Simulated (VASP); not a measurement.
# MgGa15N15 (a cell with a defect) in VASP: single point with PBE

Aim: the single point of MgGa15N15 (a cell with a defect) with PBE.

All numbers are computed with VASP 6.6.1; they aren't measurements. Logs are shortened: lines on timing, memory, paths and dates and some standing lists are left out, and cuts for length are marked.

### 1 The cell of the first run

The cell holds a defect, 31 atoms: a = 6.437 Å, b = 6.437 Å, c = 10.487 Å, α = 90.00°, β = 90.00°, γ = 120.00°.

### 2 Single point, PBE

Contents of INCAR:

```
PREC = Accurate ; ENCUT = 520
EDIFF = 1E-6 ; ISMEAR = -1
SIGMA = 0.01 ; LREAL = Auto
LASPH = True ; NELM = 120
ALGO = Normal ; ISIF = 2
LWAVE = False ; LCHARG = False
GGA = PE ; NBANDS = 157
NELECT = 270.0 ; GGA_COMPAT = False
```

Contents of KPOINTS:

```
Automatic mesh
0
Gamma
  1 1 1
```

Contents of POSCAR:

```
MgGa15N15
1.0
    6.4372426900      0.0000000000      0.0000000000
   -3.2186213500      5.5748157000      0.0000000000
    0.0000000000      0.0000000000     10.4870679900
Ga N Mg
15 15 1
Direct
    0.3345438780      0.1720693655      0.2478855866
    0.1832006417      0.3395174122      0.5025445630
    0.2980214578      0.1493342641      0.7508336942
    0.1569189222      0.3309420615      0.9964586870
    0.3402034153      0.6728023314      0.2508972005
    0.1986546596      0.8574609919      0.5114118651
    0.3179068128      0.6552526929      0.7541516854
    0.1617363765      0.8306414506      0.9989807456
    0.8483351858      0.1655582982      0.2462393686
    0.8018012740      0.1605489846      0.7454559280
    0.6551445932      0.3278822294      1.0057498445
    0.8513912432      0.6881418519      0.2491526709
    0.6796309598      0.8388801086      0.5026564150
    0.8159750957      0.6623058409      0.7593975750
    0.6568248103      0.8311815582      1.0003304079
    0.1749921201      0.3386228535      0.1810885561
    0.3256410912      0.1647310063      0.9358884685
    0.1389821336      0.3296342155      0.6894956729
    0.3450464505      0.6721339685      0.4385146548
    0.1784239719      0.8449768124      0.1840158757
    0.3266384588      0.6638255324      0.9372668328
    0.1338063222      0.8001344331      0.6992565517
    0.8701822577      0.1561996032      0.4272561219
    0.6734718087      0.3399475610      0.2003838444
    0.8193021660      0.1679895893      0.9354481166
    0.5033403619      0.2038562459      0.6062441863
    0.8767538709      0.7169393959      0.4324947644
    0.6693066980      0.8357754320      0.1844595650
    0.8220376797      0.6576940292      0.9445519004
    0.6534109033      0.8204927743      0.6900089717
    0.6981361697      0.3497895007      0.4553101977
```

Potentials or basis: VASP PAW PBE potentials, release 64 (Ga_d, N, Mg).

On the command line:

```bash
> cat potpaw_PBE.64/Ga_d/POTCAR potpaw_PBE.64/N/POTCAR potpaw_PBE.64/Mg/POTCAR > POTCAR
> mpirun -np 1 vasp_gam > vasp.out
```

OUTCAR:

```text
PREC = Accurate
   ENCUT = 520
   EDIFF = 1E-6
   ISMEAR = -1
   LREAL = Auto
   LASPH = True
   NELM = 120
   ISIF = 2
   GGA = PE
   NELECT = 270.0

 ion  position               nearest neighbor table
   1  0.335  0.172  0.248-  20 1.94  16 1.95  24 1.95  31 2.97
   2  0.183  0.340  0.503-  23 1.92  19 1.97  18 1.98  31 3.19
   3  0.298  0.149  0.751-  26 1.92  17 1.95  18 2.00  22 2.02
   4  0.157  0.331  0.996-  16 1.94  21 1.96  17 1.97  25 1.99
   5  0.340  0.673  0.251-  28 1.96  19 1.97  20 1.99  16 2.00
   6  0.199  0.857  0.511-  27 1.98  19 2.00  22 2.01  26 2.33  31 3.25
   7  0.318  0.655  0.754-  21 1.92  22 1.93  18 1.94  30 1.99
   8  0.162  0.831  0.999-  20 1.94  21 1.96  17 1.98  29 1.98
   9  0.848  0.166  0.246-  23 1.91  16 1.95  28 1.95  24 2.01  31 2.88
  10  0.802  0.161  0.745-  18 1.97  30 1.99  25 1.99
  11  0.655  0.328  0.006-  29 1.95  25 1.95  17 1.98  24 2.04
  12  0.851  0.688  0.249-  27 1.93  20 1.95  28 1.96  24 2.01  31 2.87
  13  0.680  0.839  0.503-  27 1.94  23 1.95  30 1.97  19 1.98  31 3.25  31 3.27
  14  0.816  0.662  0.759-  22 1.89  30 1.93  29 1.94
  15  0.657  0.831  0.000-  28 1.93  21 1.96  29 1.98  25 2.00
  16  0.175  0.339  0.181-   4 1.94   9 1.95   1 1.95   5 2.00
  17  0.326  0.165  0.936-   3 1.95   4 1.97   8 1.98  11 1.98
  18  0.139  0.330  0.689-   7 1.94  10 1.97   2 1.98   3 2.00
  19  0.345  0.672  0.439-   5 1.97   2 1.97  13 1.98   6 2.00
  20  0.178  0.845  0.184-   8 1.94   1 1.94  12 1.95   5 1.99
  21  0.327  0.664  0.937-   7 1.92  15 1.96   4 1.96   8 1.96
  22  0.134  0.800  0.699-  14 1.89   7 1.93   6 2.01   3 2.02
  23  0.870  0.156  0.427-   9 1.91   2 1.92  13 1.95  31 2.06
  24  0.673  0.340  0.200-   1 1.95   9 2.01  12 2.01  11 2.04  31 2.68
  25  0.819  0.168  0.935-  11 1.95   4 1.99  10 1.99  15 2.00
  26  0.503  0.204  0.606-   3 1.92  31 1.94   6 2.33
  27  0.877  0.717  0.432-  12 1.93  13 1.94   6 1.98  31 2.06
  28  0.669  0.836  0.184-  15 1.93   9 1.95  12 1.96   5 1.96
  29  0.822  0.658  0.945-  14 1.94  11 1.95  15 1.98   8 1.98
  30  0.653  0.820  0.690-  14 1.93  13 1.97   7 1.99  10 1.99
  31  0.698  0.350  0.455-  26 1.94  23 2.06  27 2.06  24 2.68  12 2.87   9 2.88   1 2.97   2 3.19
                             6 3.25  13 3.25  13 3.27

  LATTYP: Found a hexagonal cell.
 ALAT       =     6.4372426900
 C/A-ratio  =     1.6291242221

  Lattice vectors:

 A1 = (   6.4372426900,   0.0000000000,   0.0000000000)
 A2 = (  -3.2186213500,   5.5748157000,   0.0000000000)
 A3 = (   0.0000000000,   0.0000000000,  10.4870679900)

Analysis of symmetry for initial positions (statically):
=====================================================================
 Subroutine PRICEL returns:
 Original cell was already a primitive cell.

 Routine SETGRP: Setting up the symmetry group for a
 hexagonal supercell.

 Subroutine GETGRP returns: Found  1 space group operations
 (whereof  1 operations were pure point group operations)
 out of a pool of 24 trial point group operations.

The static configuration has the point symmetry C_1 .

Analysis of symmetry for dynamics (positions and initial velocities):
=====================================================================
 Subroutine PRICEL returns:
 Original cell was already a primitive cell.

 Routine SETGRP: Setting up the symmetry group for a
 hexagonal supercell.

 Subroutine GETGRP returns: Found  1 space group operations
 (whereof  1 operations were pure point group operations)
 out of a pool of 24 trial point group operations.

The dynamic configuration has the point symmetry C_1 .

 Subroutine INISYM returns: Found  1 space group operations
 (whereof  1 operations are pure point group operations),
 and found     1 'primitive' translations

----------------------------------------------------------------------------------------

                                     Primitive cell

  volume of cell :     376.3436

  direct lattice vectors                    reciprocal lattice vectors
     6.437242690  0.000000000  0.000000000     0.155346015  0.089689064  0.000000000
    -3.218621350  5.574815700  0.000000000     0.000000000  0.179378127  0.000000000
     0.000000000  0.000000000 10.487067990     0.000000000  0.000000000  0.095355537

  length of vectors
     6.437242690  6.437242693 10.487067990     0.179378127  0.179378127  0.095355537

  position of ions in fractional coordinates (direct lattice)
     0.334543878  0.172069366  0.247885587
     0.183200642  0.339517412  0.502544563
     0.298021458  0.149334264  0.750833694
     0.156918922  0.330942061  0.996458687
     0.340203415  0.672802331  0.250897200
     0.198654660  0.857460992  0.511411865
[... 23 lines left out ...]
     0.653410903  0.820492774  0.690008972
     0.698136170  0.349789501  0.455310198

  ion indices of the primitive-cell ions
   primitive index   ion index
                 1           1
                 2           2
                 3           3
                 4           4
                 5           5
                 6           6
[... 23 lines left out ...]
                30          30
                31          31

----------------------------------------------------------------------------------------

 KPOINTS: Automatic mesh

Automatic generation of k-mesh.
 Grid dimensions read from file:
 generate k-points for:    1    1    1

 Generating k-lattice:

  Cartesian coordinates                     Fractional coordinates (reciprocal lattice)
     0.155346015  0.089689064  0.000000000     1.000000000 -0.000000000  0.000000000
     0.000000000  0.179378127  0.000000000     0.000000000  1.000000000  0.000000000
     0.000000000  0.000000000  0.095355537     0.000000000  0.000000000  1.000000000

  Length of vectors
     0.179378127  0.179378127  0.095355537

  Shift w.r.t. Gamma in fractional coordinates (k-lattice)
     0.000000000  0.000000000  0.000000000

 Subroutine IBZKPT returns following result:
 ===========================================

 Found      1 irreducible k-points:

 Following reciprocal coordinates:
            Coordinates               Weight
  0.000000  0.000000  0.000000      1.000000
   k-points           NKPTS =      1   k-points in BZ     NKDIM =      1   number of bands    NBANDS=    157
   number of dos      NEDOS =    301   number of ions     NIONS =     31
   total plane-waves  NPLWV = 184320
   dimension x,y,z NGX =    48 NGY =   48 NGZ =   80
   dimension x,y,z NGXF=    96 NGYF=   96 NGZF=  160
   ions per type =              15  15   1
   NGX,Y,Z   is equivalent  to a cutoff of  12.40, 12.40, 12.68 a.u.
   NGXF,Y,Z  is equivalent  to a cutoff of  24.79, 24.79, 25.36 a.u.
 SYSTEM =  unknown system
   PREC   = accura    normal or accurate (medium, high low for compatibility)
   ISTART =      0    job   : 0-new  1-cont  2-samecut
   ICHARG =      2    charge: 1-file 2-atom 10-const
   ISPIN  =      1    spin polarized calculation?
   LNONCOLLINEAR =      F non collinear calculations
   LSORBIT =      F    spin-orbit coupling
   LASPH  =      T    aspherical Exc in radial PAW
   ENCUT  =  520.0 eV  38.22 Ry    6.18 a.u.  11.97 11.97 19.50*2*pi/ulx,y,z
   NELM   =    120;   NELMIN=  2; NELMDL= -5     # of ELM steps
   EDIFF  = 0.1E-05   stopping-criterion for ELM
   LREAL  =      T    real-space projection
   EDIFFG = 0.1E-04   stopping-criterion for IOM
   NSW    =      0    number of steps for IOM
   IBRION =     -1    ionic relax: 0-MD 1-quasi-New 2-CG
   NFREE  =      0    steps in history (QN), initial steepest desc. (CG)
   ISIF   =      2    stress and relaxation
   ISYM   =      2    0-nonsym 1-usesym 2-fastsym
   POTIM  = 0.5000    time-step for ionic-motion
   TEBEG  =    0.0;   TEEND  =   0.0 temperature during run
   PSTRESS=    0.0 pullay stress
   NELECT =     270.0000    total number of electrons
   NUPDOWN=      -1.0000    fix difference up-down
   EMIN   =  10.00;   EMAX   =-10.00  energy-range for DOS
   EFERMI =   0.00;   METHOD = LEGACY
   ISMEAR =    -1;   SIGMA  =   0.01  broadening in eV -4-tet -1-fermi 0-gaus
   EFERMI_NEDOS =   21; number of points for ismear=-14 and -15
   IALGO  =     38    algorithm
   IMIX   =      4    mixing-type and parameters
     AMIX     =   0.40;   BMIX     =  1.00
     AMIX_MAG =   1.60;   BMIX_MAG =  1.00
  volume/ion in A,a.u.               =      12.14        81.93
  Fermi-wavevector in a.u.,A,eV,Ry     =   1.465552  2.769492 29.223177  2.147843
  Thomas-Fermi vector in A             =   2.581395
   LORBIT       =      0    0 simple, 1 ext, 2 COOP (PROOUT), +10 PAW based schemes
   GGA     = PE    functional components
   LHFCALC =     F    Hartree Fock is set to
   AEXX    =    0.0000 exact exchange contribution
   IVDW    =     0    specifies the selected vdW correction
   LEPSILON=     F    determine dielectric tensor
   LRPA    =     F    only Hartree local field effects (RPA)
 non-spin polarized calculation
  energy-cutoff  :      520.00
  volume of cell :      376.34
 maximum number of plane-waves:      5057
 NGX is ok and might be reduce to    48
   NGX = 23   NGY = 23   NGZ = 39

 number of electron     270.0000037 magnetization

 Free energy of the ion-electron system (eV)
  ---------------------------------------------------
  ext. energy  EPLUGINS =         0.00000000
  ---------------------------------------------------
  free energy    TOTEN  =      -181.16702907 eV

  energy without entropy =     -181.15398283  energy(sigma->0) =     -181.16050595

 E-fermi :   4.7698     XC(G=0): -11.2227

 val. band max:        4.7479309035   @ k =   0.0000   0.0000   0.0000
 cond. band min:       4.7917670040   @ k =   0.0000   0.0000   0.0000
 fundamental gap:      0.0438361005
 Fermi energy:         4.7698489542

 k-point     1 :       0.0000    0.0000    0.0000
  band No.  band energies     occupation
      1     -10.8818      2.00000
      2     -10.4886      2.00000
      3     -10.3411      2.00000
      4     -10.2369      2.00000
      5     -10.2143      2.00000
      6     -10.1610      2.00000
[... 139 lines left out ...]
    146       9.4199      0.00000
    147       9.5467      0.00000
 [bands above 147 left out]

------------------------ aborting loop because EDIFF is reached ----------------------------------------

  FORCE on cell =-STRESS in cart. coord.  units (eV):
  Direction    XX          YY          ZZ          XY          YZ          ZX
  --------------------------------------------------------------------------------------
  -------------------------------------------------------------------------------------
  Total       -8.7412750    -10.4946352    -19.1399264      1.4293761     -3.0737163     -6.4369440
  in kB      -37.2135315    -44.6779716    -81.4828791      6.0851688    -13.0854867    -27.4034872
  external PRESSURE =     -54.4581274 kB  Pullay stress =       0.0000000 kB

 VOLUME and BASIS-vectors are now :
 -----------------------------------------------------------------------------
  energy-cutoff  :      520.00
  volume of cell :      376.34
      direct lattice vectors                 reciprocal lattice vectors
     6.437242690  0.000000000  0.000000000     0.155346015  0.089689064  0.000000000
    -3.218621350  5.574815700  0.000000000     0.000000000  0.179378127  0.000000000
     0.000000000  0.000000000 10.487067990     0.000000000  0.000000000  0.095355537

 POSITION                                       TOTAL-FORCE (eV/Angst)
 -----------------------------------------------------------------------------------
      1.59971      0.95926      2.59959         0.001740     -0.001685      0.012809
      0.08653      1.89275      5.27022        -0.001339     -0.007334     -0.004769
      1.43779      0.83251      7.87404         0.001540      0.009783      0.002253
     -0.05505      1.84494     10.44993         0.003140      0.006327     -0.000372
      0.02448      3.75075      2.63118         0.002129      0.002753     -0.000370
     -1.48105      4.78019      5.36321        -0.000539      0.008008     -0.006415
[... 23 lines left out ...]
      1.56531      4.57410      7.23617         0.000482     -0.010326     -0.003239
      3.36823      1.95001      4.77487         0.000446      0.007709     -0.004622
 -----------------------------------------------------------------------------------
    total drift:                               -0.002888      0.003947      0.000388

  FREE ENERGIE OF THE ION-ELECTRON SYSTEM (eV)
  ---------------------------------------------------
  free  energy   TOTEN  =      -181.1670290651 eV

  energy  without entropy=     -181.1539828342  energy(sigma->0) =     -181.16050595
```

Run time: 3.2 min. Hardware: 1 thread of Intel Xeon 8481C, shared host; peak memory 0.43 GiB.

Results:

* Free energy: -181.1670 eV
* Largest force: 0.022 eV/Å

Forces in eV/Å, atoms in the order of the input:
```
Ga   0.002 -0.002  0.013
Ga  -0.001 -0.007 -0.005
Ga   0.002  0.010  0.002
Ga   0.003  0.006  0.000
Ga   0.002  0.003  0.000
Ga  -0.001  0.008 -0.006
Ga  -0.007 -0.002 -0.001
Ga   0.006 -0.001  0.002
Ga   0.006 -0.006  0.005
Ga  -0.007  0.010 -0.014
Ga  -0.001  0.003 -0.009
Ga   0.000  0.004  0.003
Ga   0.001  0.004 -0.003
Ga   0.011  0.003 -0.012
Ga  -0.003 -0.006  0.007
N   -0.003 -0.006 -0.002
N   -0.002  0.000 -0.003
N    0.006  0.002  0.001
N    0.016  0.004 -0.002
N   -0.003  0.001 -0.001
N    0.005  0.002 -0.003
N   -0.011 -0.016  0.011
N   -0.010 -0.002 -0.002
N   -0.002  0.000  0.008
N    0.001 -0.001  0.008
N    0.005 -0.003  0.010
N   -0.011 -0.008 -0.001
N   -0.001  0.002 -0.003
N   -0.002  0.000  0.005
N    0.000 -0.010 -0.003
Mg   0.000  0.008 -0.005
```

Levels at points of the mesh, in eV from the Fermi level:
```csv
k point,band 131,band 132,band 133,band 134,band 135,band 136,band 137,band 138,band 139,band 140
"(0.00, 0.00, 0.00)",-0.42,-0.28,-0.25,-0.19,-0.02,0.02,1.95,2.75,3.36,4.03
```

Caveat: the k points lie up to 1.13 Å⁻¹ apart, too coarse for converged energies, forces and pressures; the cell carries a net charge on a neutralising background, which shifts energy and pressure; the cell is charged against a uniform background, so pressure and absolute levels hang on convention.
